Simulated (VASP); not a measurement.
# MgS (Fm-3m) in VASP: G0W0 quasiparticle levels with PBE

Aim: the G0W0 quasiparticle levels of MgS with PBE.

All numbers are computed with VASP 6.6.1; they aren't measurements. Logs are shortened: lines on timing, memory, paths and dates and some standing lists are left out, and cuts for length are marked.

## 1. The cell of the first run

It takes space group Fm-3m (No. 225, cubic). The conventional cell has a = 5.203 Å, b = 5.203 Å, c = 5.203 Å, α = 90.00°, β = 90.00°, γ = 90.00°. Within 3.4 Å of Mg (site symmetry m-3m) lie 6 S at 2.60 Å. Within 3.4 Å of S (site symmetry m-3m) lie 6 Mg at 2.60 Å.

## 2. G0W0 quasiparticle levels, PBE

Contents of POSCAR:

```
MgS
1.0
    0.0000000000      2.6015179369      2.6015179369
    2.6015179369      0.0000000000      2.6015179369
    2.6015179369      2.6015179369      0.0000000000
Mg S
1 1
Direct
    0.0000000000      0.0000000000      0.0000000000
    0.5000000000      0.5000000000      0.5000000000
```

Contents of INCAR.step1:

```
SYSTEM = MgS
PREC = Accurate
ENCUT = 500
EDIFF = 1E-8
ISMEAR = 0
SIGMA = 0.01
LREAL = .FALSE.
LASPH = .TRUE.
NELM = 100
ALGO = Normal
LWAVE = .TRUE.
LCHARG = .FALSE.
GGA = PE
```

Contents of INCAR.step2:

```
SYSTEM = MgS
PREC = Accurate
ENCUT = 500
EDIFF = 1E-8
ISMEAR = 0
SIGMA = 0.01
LREAL = .FALSE.
LASPH = .TRUE.
NELM = 1
ALGO = Exact
LWAVE = .TRUE.
LCHARG = .FALSE.
GGA = PE
NBANDS = 197
LOPTICS = .TRUE.
ISTART = 1
```

Contents of INCAR.step3:

```
SYSTEM = MgS
PREC = Accurate
ENCUT = 500
EDIFF = 1E-8
ISMEAR = 0
SIGMA = 0.01
LREAL = .FALSE.
LASPH = .TRUE.
ALGO = EVGW0
LWAVE = .FALSE.
LCHARG = .FALSE.
GGA = PE
NELMGW = 1
NBANDS = 197
ENCUTGW = 180.0
NOMEGA = 96
PRECFOCK = Fast
ISTART = 1
NBANDSGW = 12
OMEGAMAX = 20
```

Contents of KPOINTS:

```
Automatic mesh
0
G
  6 6 6
  0 0 0
```

Potentials or basis: VASP PAW PBE potentials, release 64 (Mg_GW, S_GW).

Launch:

```console
> cat potpaw_PBE.64/Mg_GW/POTCAR potpaw_PBE.64/S_GW/POTCAR > POTCAR
> cp INCAR.step1 INCAR
> mpirun -np 1 vasp_std > vasp.out
> cp INCAR.step2 INCAR
> mpirun -np 1 vasp_std > vasp.out
> cp INCAR.step3 INCAR
> mpirun -np 1 vasp_std > vasp.out
```

OUTCAR:

```text
SYSTEM = MgS
   PREC = Accurate
   ENCUT = 500
   EDIFF = 1E-8
   ISMEAR = 0
   LREAL = .FALSE.
   LASPH = .TRUE.
   GGA = PE
   NELMGW = 1
   ENCUTGW = 180.0
   PRECFOCK = Fast
   ISTART = 1

 ion  position               nearest neighbor table
   1  0.000  0.000  0.000-
   2  0.500  0.500  0.500-

  LATTYP: Found a face centered cubic cell.
 ALAT       =     5.2030358738

  Lattice vectors:

 A1 = (   0.0000000000,   2.6015179369,   2.6015179369)
 A2 = (   2.6015179369,   0.0000000000,   2.6015179369)
 A3 = (   2.6015179369,   2.6015179369,   0.0000000000)

Analysis of symmetry for initial positions (statically):
=====================================================================
 Subroutine PRICEL returns:
 Original cell was already a primitive cell.

 Routine SETGRP: Setting up the symmetry group for a
 face centered cubic supercell.

 Subroutine GETGRP returns: Found 48 space group operations
 (whereof 48 operations were pure point group operations)
 out of a pool of 48 trial point group operations.

The static configuration has the point symmetry O_h .

Analysis of symmetry for dynamics (positions and initial velocities):
=====================================================================
 Subroutine PRICEL returns:
 Original cell was already a primitive cell.

 Routine SETGRP: Setting up the symmetry group for a
 face centered cubic supercell.

 Subroutine GETGRP returns: Found 48 space group operations
 (whereof 48 operations were pure point group operations)
 out of a pool of 48 trial point group operations.

The dynamic configuration has the point symmetry O_h .

 Subroutine INISYM returns: Found 48 space group operations
 (whereof 48 operations are pure point group operations),
 and found     1 'primitive' translations

----------------------------------------------------------------------------------------

                                     Primitive cell

  volume of cell :      35.2136

  direct lattice vectors                    reciprocal lattice vectors
     0.000000000  2.601517937  2.601517937    -0.192195484  0.192195484  0.192195484
     2.601517937  0.000000000  2.601517937     0.192195484 -0.192195484  0.192195484
     2.601517937  2.601517937  0.000000000     0.192195484  0.192195484 -0.192195484

  length of vectors
     3.679101949  3.679101949  3.679101949     0.332892344  0.332892344  0.332892344

  position of ions in fractional coordinates (direct lattice)
     0.000000000  0.000000000  0.000000000
     0.500000000  0.500000000  0.500000000

  ion indices of the primitive-cell ions
   primitive index   ion index
                 1           1
                 2           2

----------------------------------------------------------------------------------------

 KPOINTS: Automatic mesh

Automatic generation of k-mesh.
 Grid dimensions read from file:
 generate k-points for:    6    6    6

 Generating k-lattice:

  Cartesian coordinates                     Fractional coordinates (reciprocal lattice)
    -0.032032581  0.032032581  0.032032581     0.166666667  0.000000000  0.000000000
     0.032032581 -0.032032581  0.032032581     0.000000000  0.166666667  0.000000000
     0.032032581  0.032032581 -0.032032581     0.000000000  0.000000000  0.166666667

  Length of vectors
     0.055482057  0.055482057  0.055482057

  Shift w.r.t. Gamma in fractional coordinates (k-lattice)
     0.000000000  0.000000000  0.000000000

 Subroutine IBZKPT returns following result:
 ===========================================

 Found     16 irreducible k-points:

 Following reciprocal coordinates:
            Coordinates               Weight
  0.000000  0.000000  0.000000      1.000000
  0.166667  0.000000  0.000000      8.000000
  0.333333  0.000000  0.000000      8.000000
  0.500000  0.000000  0.000000      4.000000
  0.166667  0.166667  0.000000      6.000000
  0.333333  0.166667  0.000000     24.000000
[... 8 lines left out ...]
 -0.333333  0.333333  0.166667     24.000000
 -0.333333  0.500000  0.166667     12.000000
   k-points           NKPTS =     16   k-points in BZ     NKDIM =    216   number of bands    NBANDS=    197
   number of dos      NEDOS =    301   number of ions     NIONS =      2
   total plane-waves  NPLWV =  21952
   dimension x,y,z NGX =    28 NGY =   28 NGZ =   28
   dimension x,y,z NGXF=    56 NGYF=   56 NGZF=   56
   ions per type =               1   1
   NGX,Y,Z   is equivalent  to a cutoff of  12.65, 12.65, 12.65 a.u.
   NGXF,Y,Z  is equivalent  to a cutoff of  25.30, 25.30, 25.30 a.u.
 SYSTEM =  MgS
   PREC   = accura    normal or accurate (medium, high low for compatibility)
   ISTART =      1    job   : 0-new  1-cont  2-samecut
   ICHARG =      0    charge: 1-file 2-atom 10-const
   ISPIN  =      1    spin polarized calculation?
   LNONCOLLINEAR =      F non collinear calculations
   LSORBIT =      F    spin-orbit coupling
   LASPH  =      T    aspherical Exc in radial PAW
   ENCUT  =  500.0 eV  36.75 Ry    6.06 a.u.   6.71  6.71  6.71*2*pi/ulx,y,z
   NELM   =     60;   NELMIN=  2; NELMDL=  0     # of ELM steps
   EDIFF  = 0.1E-07   stopping-criterion for ELM
   LREAL  =      F    real-space projection
   EDIFFG = 0.1E-06   stopping-criterion for IOM
   NSW    =      0    number of steps for IOM
   IBRION =     -1    ionic relax: 0-MD 1-quasi-New 2-CG
   NFREE  =      0    steps in history (QN), initial steepest desc. (CG)
   ISIF   =      0    stress and relaxation
   ISYM   =      3    0-nonsym 1-usesym 2-fastsym
   POTIM  = 0.5000    time-step for ionic-motion
   TEBEG  =    0.0;   TEEND  =   0.0 temperature during run
   PSTRESS=    0.0 pullay stress
   NELECT =       8.0000    total number of electrons
   NUPDOWN=      -1.0000    fix difference up-down
   EMIN   =  10.00;   EMAX   =-10.00  energy-range for DOS
   EFERMI =   0.00;   METHOD = LEGACY
   ISMEAR =     0;   SIGMA  =   0.01  broadening in eV -4-tet -1-fermi 0-gaus
   EFERMI_NEDOS =   21; number of points for ismear=-14 and -15
   IALGO  =     38    algorithm
   IMIX   =      4    mixing-type and parameters
     AMIX     =   0.40;   BMIX     =  1.00
     AMIX_MAG =   1.60;   BMIX_MAG =  1.00
  volume/ion in A,a.u.               =      17.61       118.82
  Fermi-wavevector in a.u.,A,eV,Ry     =   0.998929  1.887702 13.576701  0.997859
  Thomas-Fermi vector in A             =   2.131185
   LORBIT       =      0    0 simple, 1 ext, 2 COOP (PROOUT), +10 PAW based schemes
   GGA     = PE    functional components
   LHFCALC =     T    Hartree Fock is set to
   PRECFOCK=fast      Normal, Fast or Accurate (Low or Medium for compatibility)
   ENCUT4O =  -1.0   cutoff for four orbital integrals eV
   NKREDX  =     1    reduce k-point grid by
   NKREDY  =     1    reduce k-point grid by
   NKREDZ  =     1    reduce k-point grid by
   AEXX    =    1.0000 exact exchange contribution
   HFSCREEN=    0.0000 screening length (either q_TF or 0.3 A-1)
   HFSCREENC=   0.0000 screening length for correlation (either q_TF or 0.3 A-1)
   ENCUTFOCK=  -1.0 apply spherical cutoff to Coloumb kernel
   IVDW    =     0    specifies the selected vdW correction
   LEPSILON=     F    determine dielectric tensor
   LRPA    =     F    only Hartree local field effects (RPA)
   LRPAFORCE           =     F    calculate RPA forces
   ENCUTGW             = 180.0    cutoff for response function in eV
   ENCUTGWSOFT         = 144.0    soft cutoff for Coulomb kernel in GW response function in eV
   ENCUTLF             =  -1.0    cutoff for local field effects
   NELMGW              =     1    number of iterations in solving QP/BSE equation
   NELMHF              =     1    number of iterations in the inner HF iteration
   NKREDLFX            =     1    NKREDLFY  =   1   NKREDLFZ  =   1
 non-spin polarized calculation
 Gauss-broadening in eV      SIGMA  =   0.01
  energy-cutoff  :      500.00
  volume of cell :       35.21
 maximum number of plane-waves:       911
  NGX = 16; NGY = 16; NGZ = 16
   NGX = 13   NGY = 13   NGZ = 13
 maximum number of plane-waves:       202

 QP shifts <psi_nk| G(iteration)W_0 |psi_nk>: iteration 1
 for sc-GW calculations column KS-energies equals QP-energies in previous step
 and V_xc(KS)=  KS-energies - (<T + V_ion + V_H > + <T+V_H+V_ion>^1  + <V_x>^1)

 k-point   1 :       0.0000    0.0000    0.0000
  band No.  KS-energies  QP-energies   sigma(KS)   V_xc(KS)     V^pw_x(r,r')   Z            occupation Imag(sigma)

      1      -8.9282      -9.7951     -13.8520     -12.5972     -20.8565       0.6909       2.0000       1.4160
      2       3.7431       2.7089     -14.6403     -13.2978     -16.1595       0.7704       2.0000       0.0284
      3       3.7431       2.7089     -14.6403     -13.2978     -16.1595       0.7704       2.0000       0.0284
      4       3.7431       2.7089     -14.6403     -13.2978     -16.1595       0.7704       2.0000       0.0284
      5       7.4507       7.9475      -9.3902     -10.0111      -5.5077       0.8002       0.0000      -0.0542
      6      11.6609      12.2023      -8.6766      -9.3628      -4.2766       0.7889       0.0000      -0.0744
      7      11.6609      12.2023      -8.6766      -9.3628      -4.2766       0.7889       0.0000      -0.0744
      8      11.6609      12.2023      -8.6766      -9.3628      -4.2766       0.7889       0.0000      -0.0744
      9      14.0089      14.7031      -9.5650     -10.4743      -4.5972       0.7635       0.0000      -0.1306
     10      14.0089      14.7031      -9.5650     -10.4743      -4.5972       0.7635       0.0000      -0.1306
     11      16.2930      16.2584      -7.3235      -7.2772      -1.8375       0.7463       0.0000      -0.2622
     12      16.9243      17.3451      -7.8923      -8.4562      -2.0560       0.7463       0.0000      -0.3884

 k-point   2 :       0.1667    0.0000    0.0000
  band No.  KS-energies  QP-energies   sigma(KS)   V_xc(KS)     V^pw_x(r,r')   Z            occupation Imag(sigma)

      1      -8.6645      -9.5088     -13.9414     -12.7301     -20.8943       0.6971       2.0000       1.3657
      2       2.1139       1.0492     -13.5616     -12.1569     -15.4362       0.7580       2.0000       0.0404
      3       3.5743       2.5296     -14.5402     -13.1817     -16.1031       0.7690       2.0000       0.0292
      4       3.5743       2.5296     -14.5402     -13.1817     -16.1031       0.7690       2.0000       0.0292
      5       8.5479       9.0365      -9.5622     -10.1777      -5.5467       0.7938       0.0000      -0.0582
      6      11.3770      11.8836      -9.1541      -9.8012      -4.7001       0.7830       0.0000      -0.0770
      7      11.9188      12.4895      -8.8014      -9.5304      -4.2984       0.7828       0.0000      -0.0811
      8      11.9188      12.4895      -8.8014      -9.5304      -4.2984       0.7828       0.0000      -0.0811
      9      13.3326      13.9526      -9.0039      -9.8124      -4.1216       0.7668       0.0000      -0.1194
     10      13.3326      13.9526      -9.0039      -9.8124      -4.1216       0.7668       0.0000      -0.1194
     11      16.1605      16.5015      -7.7031      -8.1591      -2.0161       0.7478       0.0000      -0.3426
     12      18.6890      18.7638      -7.8809      -7.9784      -2.0627       0.7671       0.0000      -0.5044
[... 196 lines left out ...]
      1      -7.3194      -8.0489     -14.7419     -13.6969     -21.3730       0.6982       2.0000       1.0654
      2      -0.1812      -1.3439     -12.5064     -10.9132     -15.2290       0.7298       2.0000       0.0813
      3       1.0310      -0.1345     -13.0655     -11.5060     -15.3617       0.7474       2.0000       0.0561
      4       2.1580       1.0659     -13.5142     -12.0734     -15.4115       0.7580       2.0000       0.0392
      5       9.0541       9.6558      -9.1294      -9.8914      -5.1259       0.7897       0.0000      -0.0624
      6      10.4450      10.9436      -8.9850      -9.6188      -4.6481       0.7866       0.0000      -0.0717
      7      12.4024      12.9323      -9.7663     -10.4581      -4.9653       0.7659       0.0000      -0.0966
      8      12.6274      13.2278      -9.4053     -10.1945      -4.5320       0.7608       0.0000      -0.1071
      9      15.9268      16.3782      -8.9112      -9.5085      -3.3680       0.7558       0.0000      -0.2695
     10      17.5956      18.0764      -9.1298      -9.7767      -3.0761       0.7432       0.0000      -0.4496
     11      19.2396      19.8565     -10.4240     -11.2488      -4.1835       0.7479       0.0000      -0.5127
     12      20.6609      20.9675      -8.3126      -8.7118      -2.1871       0.7681       0.0000      -0.7054

 k-point  16 :      -0.3333    0.5000    0.1667
  band No.  KS-energies  QP-energies   sigma(KS)   V_xc(KS)     V^pw_x(r,r')   Z            occupation Imag(sigma)

      1      -7.2169      -7.9347     -14.8129     -13.7829     -21.4171       0.6969       2.0000       1.0404
      2      -0.0083      -1.2069     -12.6956     -11.0560     -15.3883       0.7310       2.0000       0.0770
      3       1.1637      -0.0009     -13.1207     -11.5643     -15.3665       0.7483       2.0000       0.0533
      4       1.5297       0.4419     -13.0497     -11.6095     -15.0965       0.7553       2.0000       0.0467
      5       8.1418       8.7232      -9.1154      -9.8473      -5.3187       0.7944       0.0000      -0.0568
      6       9.9502      10.3767      -8.9077      -9.4449      -4.7661       0.7941       0.0000      -0.0647
      7      12.8616      13.4758      -9.0506      -9.8600      -4.0747       0.7589       0.0000      -0.1209
      8      13.5119      14.0226      -9.9853     -10.6640      -4.8781       0.7526       0.0000      -0.1230
      9      17.5151      17.9595      -9.2792      -9.8830      -3.1643       0.7361       0.0000      -0.4425
     10      18.7096      19.1602      -9.4642     -10.0683      -3.2525       0.7459       0.0000      -0.5236
     11      19.0882      19.6407      -9.9294     -10.6662      -3.7272       0.7498       0.0000      -0.5522
     12      19.3963      20.0870     -11.0552     -11.9875      -4.7139       0.7408       0.0000      -0.4824
```

Wall time 10 min (1 thread of Intel Xeon 8259CL, shared host); peak memory 1 GiB.

What came out:

- Quasiparticle gap: 4.37 eV
- Least direct quasiparticle gap: 5.24 eV
- Band gap of the starting levels on the mesh: 2.77 eV
- Least direct gap of the starting levels on the mesh: 3.71 eV

Caveat: bands, screening cutoff and mesh are small and nothing is extrapolated, so the quasiparticle values aren't converged.
